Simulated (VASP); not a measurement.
# ZnSe (P1) in VASP: single point with PBEsol

Aim: the single point of ZnSe with PBEsol.

Program: VASP 6.6.1. These are calculated values, not measurements. Logs are shortened: lines on timing, memory, paths and dates and some standing lists are left out, and cuts for length are marked.

### 1 The cell of the first run

The typed cell holds 32 atoms: a = 9.757 Å, b = 9.757 Å, c = 9.757 Å, α = 109.47°, β = 109.47°, γ = 109.47°.

### 2 Single point, PBEsol

The input, INCAR:

```
PREC = Accurate ; ENCUT = 520
EDIFF = 1E-7 ; ISMEAR = 0
SIGMA = 0.02 ; LREAL = Auto
LASPH = True ; NELM = 100
ALGO = Normal ; ISIF = 2
LWAVE = False ; LCHARG = False
GGA = PS ; NBANDS = 166
KPAR = 2 ; NCORE = 2
```

The input, KPOINTS:

```
Automatic mesh
0
Gamma
  2 2 2
  0.5 0.5 0.5
```

The input, POSCAR:

```
ZnSe
1.0
    5.6332473133     -5.6332473133      5.6332473133
   -5.6332473133      5.6332473133      5.6332473133
   -5.6332473133     -5.6332473133     -5.6332473133
Zn Se
16 16
Direct
    0.2490314195      0.7498286874      0.0008423716
    0.4986691379      0.7496806356      0.7507299905
    0.7485823988      0.7500797825      0.5006007405
   -0.0009015155     -0.0002154987      1.0008907783
    0.2487632267     -0.0001754225      0.7503697877
   -0.0015616058      0.7496819444      0.2509188374
    0.7487453912      0.2498073271      0.0006120480
    0.4989944029     -0.0000253512      0.5008105523
    0.7489271044      0.0004132994      0.2503984726
   -0.0014225695      0.2495994080      0.7509311484
    0.4991144741      0.4997933933      0.0007942419
    0.2486447964      0.2499457232      0.5009145294
    0.7487804441      0.4999781542      0.7503328397
    0.4983440664      0.2497551193      0.2506589499
   -0.0011570303      0.4997694505      0.5010266327
    0.2488451042      0.5003558911      0.2507215012
    0.2488341170     -0.0003395570      0.0004531683
    0.4988074278     -0.0002436107      0.7506472759
    0.7488131147      0.0000082418      0.5003966099
   -0.0010916637      0.2498626079      0.0010275421
    0.2487416738      0.2499185522      0.7508778287
   -0.0011544659     -0.0001636200      0.2507889900
    0.7488691591      0.4997816209      0.0004404680
    0.4986240914      0.2498717835      0.5007431208
    0.7486132259      0.2501763608      0.2507099094
   -0.0011040969      0.4997649443      0.7509372320
    0.4989805458      0.7498296782      0.0008231396
    0.2487174293      0.4998790747      0.5006538687
    0.7488394172      0.7500612847      0.7507134366
    0.4986869554      0.4999068681      0.2506923692
   -0.0014408783      0.7496764326      0.5007805330
    0.2487024667      0.7501937867      0.2508455383
```

Potentials or basis: VASP PAW PBE potentials, release 64 (Zn, Se).

Command:

```bash
> cat potpaw_PBE.64/Zn/POTCAR potpaw_PBE.64/Se/POTCAR > POTCAR
> mpirun -np 4 vasp_std > vasp.out
```

OUTCAR:

```text
PREC = Accurate
   ENCUT = 520
   EDIFF = 1E-7
   ISMEAR = 0
   LREAL = Auto
   LASPH = True
   NELM = 100
   ISIF = 2
   GGA = PS

 ion  position               nearest neighbor table
   1  0.249  0.750  0.001-  27 2.44  32 2.44  17 2.44  26 2.44
   2  0.499  0.750  0.751-  27 2.44  28 2.44  29 2.44  18 2.44
   3  0.749  0.750  0.501-  19 2.44  30 2.44  29 2.44  31 2.44
   4  0.999  1.000  0.001-  17 2.44  22 2.44  29 2.44  20 2.44
   5  0.249  1.000  0.750-  21 2.44  18 2.44  31 2.44  17 2.44
   6  0.998  0.750  0.251-  31 2.44  23 2.44  22 2.44  32 2.44
[... 24 lines left out ...]
  31  0.999  0.750  0.501-   6 2.44   5 2.44   3 2.44  15 2.44
  32  0.249  0.750  0.251-  16 2.44   1 2.44   8 2.44   6 2.44

  LATTYP: Found a body centered cubic cell.
 ALAT       =    11.2664946266

  Lattice vectors:

 A1 = (   5.6332473133,  -5.6332473133,   5.6332473133)
 A2 = (  -5.6332473133,   5.6332473133,   5.6332473133)
 A3 = (  -5.6332473133,  -5.6332473133,  -5.6332473133)

Analysis of symmetry for initial positions (statically):
=====================================================================
 Subroutine PRICEL returns:
 Original cell was already a primitive cell.

 Routine SETGRP: Setting up the symmetry group for a
 body centered cubic supercell.

 Subroutine GETGRP returns: Found  1 space group operations
 (whereof  1 operations were pure point group operations)
 out of a pool of 48 trial point group operations.

The static configuration has the point symmetry C_1 .

Analysis of symmetry for dynamics (positions and initial velocities):
=====================================================================
 Subroutine PRICEL returns:
 Original cell was already a primitive cell.

 Routine SETGRP: Setting up the symmetry group for a
 body centered cubic supercell.

 Subroutine GETGRP returns: Found  1 space group operations
 (whereof  1 operations were pure point group operations)
 out of a pool of 48 trial point group operations.

The dynamic configuration has the point symmetry C_1 .

 Subroutine INISYM returns: Found  1 space group operations
 (whereof  1 operations are pure point group operations),
 and found     1 'primitive' translations

----------------------------------------------------------------------------------------

                                     Primitive cell

  volume of cell :     715.0501

[... 132 lines left out ...]
   NFREE  =      0    steps in history (QN), initial steepest desc. (CG)
   ISIF   =      2    stress and relaxation
   ISYM   =      2    0-nonsym 1-usesym 2-fastsym
   POTIM  = 0.5000    time-step for ionic-motion
   TEBEG  =    0.0;   TEEND  =   0.0 temperature during run
   PSTRESS=    0.0 pullay stress
   NELECT =     288.0000    total number of electrons
   NUPDOWN=      -1.0000    fix difference up-down
   EMIN   =  10.00;   EMAX   =-10.00  energy-range for DOS
   EFERMI =   0.00;   METHOD = LEGACY
   ISMEAR =     0;   SIGMA  =   0.02  broadening in eV -4-tet -1-fermi 0-gaus
   EFERMI_NEDOS =   21; number of points for ismear=-14 and -15
   IALGO  =     38    algorithm
   IMIX   =      4    mixing-type and parameters
     AMIX     =   0.40;   BMIX     =  1.00
     AMIX_MAG =   1.60;   BMIX_MAG =  1.00
  volume/ion in A,a.u.               =      22.35       150.79
  Fermi-wavevector in a.u.,A,eV,Ry     =   1.209002  2.284682 19.887427  1.461685
  Thomas-Fermi vector in A             =   2.344592
   LORBIT       =      0    0 simple, 1 ext, 2 COOP (PROOUT), +10 PAW based schemes
   GGA     = PS    functional components
   LHFCALC =     F    Hartree Fock is set to
   AEXX    =    0.0000 exact exchange contribution
   IVDW    =     0    specifies the selected vdW correction
   LEPSILON=     F    determine dielectric tensor
   LRPA    =     F    only Hartree local field effects (RPA)
 non-spin polarized calculation
 Gauss-broadening in eV      SIGMA  =   0.02
  energy-cutoff  :      520.00
  volume of cell :      715.05
 maximum number of plane-waves:     19368
 NGX is ok and might be reduce to    80
   NGX = 37   NGY = 37   NGZ = 37

 number of electron     288.0000089 magnetization

 Free energy of the ion-electron system (eV)
  ---------------------------------------------------
  ext. energy  EPLUGINS =         0.00000000
  ---------------------------------------------------
  free energy    TOTEN  =      -108.41156902 eV

  energy without entropy =     -108.41156902  energy(sigma->0) =     -108.41156902

 E-fermi :   1.3264     XC(G=0):  -9.6095

 val. band max:        1.1996298145   @ k =  -0.2500   0.2500   0.2500
 cond. band min:       4.3460934304   @ k =   0.2500   0.2500   0.2500
 fundamental gap:      3.1464636158
 Fermi energy:         1.3263984843

 k-point     1 :       0.2500    0.2500    0.2500
  band No.  band energies     occupation
      1     -11.3815      2.00000
      2     -11.3813      2.00000
      3     -11.3811      2.00000
      4     -11.3807      2.00000
      5     -10.8006      2.00000
      6     -10.8003      2.00000
[... 625 lines left out ...]
    155       5.8011      0.00000
    156       5.8014      0.00000
 [bands above 156 left out]

------------------------ aborting loop because EDIFF is reached ----------------------------------------

  FORCE on cell =-STRESS in cart. coord.  units (eV):
  Direction    XX          YY          ZZ          XY          YZ          ZX
  --------------------------------------------------------------------------------------
  -------------------------------------------------------------------------------------
  Total        1.1475336      1.1649131      1.1457181     -0.0002167      0.0051821     -0.0295157
  in kB        2.5712218      2.6101633      2.5671539     -0.0004856      0.0116113     -0.0661343
  external PRESSURE =       2.5828463 kB  Pullay stress =       0.0000000 kB

 VOLUME and BASIS-vectors are now :
 -----------------------------------------------------------------------------
  energy-cutoff  :      520.00
  volume of cell :      715.05
      direct lattice vectors                 reciprocal lattice vectors
     5.633247313 -5.633247313  5.633247313     0.000000000 -0.088758752  0.088758752
    -5.633247313  5.633247313  5.633247313    -0.088758752  0.000000000  0.088758752
    -5.633247313 -5.633247313 -5.633247313    -0.088758752 -0.088758752  0.000000000

 POSITION                                       TOTAL-FORCE (eV/Angst)
 -----------------------------------------------------------------------------------
     -2.82586      2.81637      5.62208        -0.002825      0.002966     -0.002701
     -5.64306     -2.81504      2.80322        -0.001428     -0.000090      0.002358
     -2.82844     -2.81157      5.62233         0.001027     -0.004713     -0.003259
     -0.00888     -0.00115     11.25518        -0.003179      0.004671     -0.001720
     -8.45793      0.00390      2.80659        -0.004214     -0.003493     -0.005024
     -0.01218     -2.81479      8.43411         0.004160      0.002560      0.006683
[... 24 lines left out ...]
     -1.41900     -4.22304      7.02722        -0.002022     -0.000943      0.001905
     -4.23810      1.41195      4.21395         0.002946     -0.000465     -0.001796
 -----------------------------------------------------------------------------------
    total drift:                                0.066988      0.000228      0.074461

  FREE ENERGIE OF THE ION-ELECTRON SYSTEM (eV)
  ---------------------------------------------------
  free  energy   TOTEN  =      -108.4115690218 eV

  energy  without entropy=     -108.4115690218  energy(sigma->0) =     -108.41156902
```

Run time: 11 min. Hardware: 4 MPI ranks of Oxide Virtual Turin-like, shared host; peak memory 0.64 GiB.

What came out:

```
Free energy            : -108.4116 eV
Pressure               : 0.3 GPa
Largest force          : 0.014 eV/Å
Band gap on the k mesh : 3.15 eV
```

Forces in eV/Å, atoms in the order of the input:
```
Zn  -0.003  0.003 -0.003
Zn  -0.001  0.000  0.002
Zn   0.001 -0.005 -0.003
Zn  -0.003  0.005 -0.002
Zn  -0.004 -0.003 -0.005
Zn   0.004  0.003  0.007
Zn  -0.002 -0.001 -0.001
Zn  -0.003  0.002 -0.002
Zn   0.001 -0.008 -0.012
Zn   0.000  0.001  0.004
Zn  -0.005  0.004 -0.004
Zn   0.002  0.000  0.001
Zn  -0.005 -0.005 -0.005
Zn   0.000 -0.002  0.003
Zn   0.000  0.005  0.002
Zn   0.001 -0.005 -0.008
Se  -0.001  0.001  0.002
Se   0.002 -0.001  0.003
Se  -0.001  0.000 -0.001
Se   0.003  0.002 -0.001
Se   0.001  0.002  0.003
Se   0.000  0.002  0.002
Se  -0.001  0.001  0.002
Se   0.001 -0.001  0.001
Se   0.001 -0.001  0.002
Se   0.000  0.002  0.001
Se   0.002  0.001  0.003
Se   0.005  0.001  0.004
Se   0.002  0.001  0.002
Se   0.002 -0.001  0.002
Se  -0.002 -0.001  0.002
Se   0.003  0.000 -0.002
```

Levels at points of the mesh, in eV from the valence-band top:
```tsv
k point	band 141	band 142	band 143	band 144	band 145	band 146	band 147	band 148
(0.25, 0.25, 0.25)	-0.05	-0.05	-0.05	-0.05	3.15	3.15	3.15	3.15
```

Caveat: the PAW data sets were made with another functional, which shifts forces and pressure a little; a shifted mesh leaves out Γ, where band edges can lie.
